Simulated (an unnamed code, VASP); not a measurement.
Os: VASP beside the unnamed code

The input INCAR:

```
ALGO = Normal
EDIFF = 1E-7
ENCUT = 520
GGA = PE
ISIF = 2
ISMEAR = 0
LASPH = True
LCHARG = False
LREAL = False
LWAVE = False
NBANDS = 10
NELM = 100
PREC = Accurate
SIGMA = 0.05
```

Contents of KPOINTS:

```
k-points
0
Gamma
  8 8 8
```

Contents of POSCAR:

```
Os
1.0
    0.0000000000      1.9476953864      1.9476953864
    1.9476953864      0.0000000000      1.9476953864
    1.9476953864      1.9476953864      0.0000000000
Os
1
Direct
    0.0000000000      0.0000000000      0.0000000000
```

Input for the unnamed code:

```yaml
crystal:
  lattice:
    - [0.0, 1.9476953864, 1.9476953864]
    - [1.9476953864, 0.0, 1.9476953864]
    - [1.9476953864, 1.9476953864, 0.0]
  atoms:
    - { symbol: Os, position: [0.0, 0.0, 0.0] }
basis:
  ecutwfc: 600
  ecutrho_ratio: 5
kpoints:
  mp_grid: { grid: [8, 8, 8] }
hamiltonian:
  xc: pbe
scf:
  occupations: { method: gaussian, width: 0.05 }
output:
  forces: true
  stress: true
  eigenvalues: true
```

Alike in both runs: task single point; functional PBE; k mesh 8 × 8 × 8; occupations gaussian, width 0.05 eV; no spin polarisation.

|  | VASP | unnamed code |
| --- | --- | --- |
| version | VASP 6.6.1 | unnamed code |
| potentials or method | VASP PAW PBE potentials, release 64 (Os) | scalar-relativistic, plane waves, PAW |
| plane-wave cutoff (eV) | 520 | 600 |
| valence electrons in the cell | 8 | 16 |

The unnamed code gave:

```
pressure (GPa) : -11.2
```

What did VASP give for the same quantities?

Pressure (GPa): -11.5.

VASP's potentials hold 8 valence electrons a cell and the unnamed code's 16, so a difference there can come from the potentials and not from the codes.

Spin-orbit coupling is off throughout.
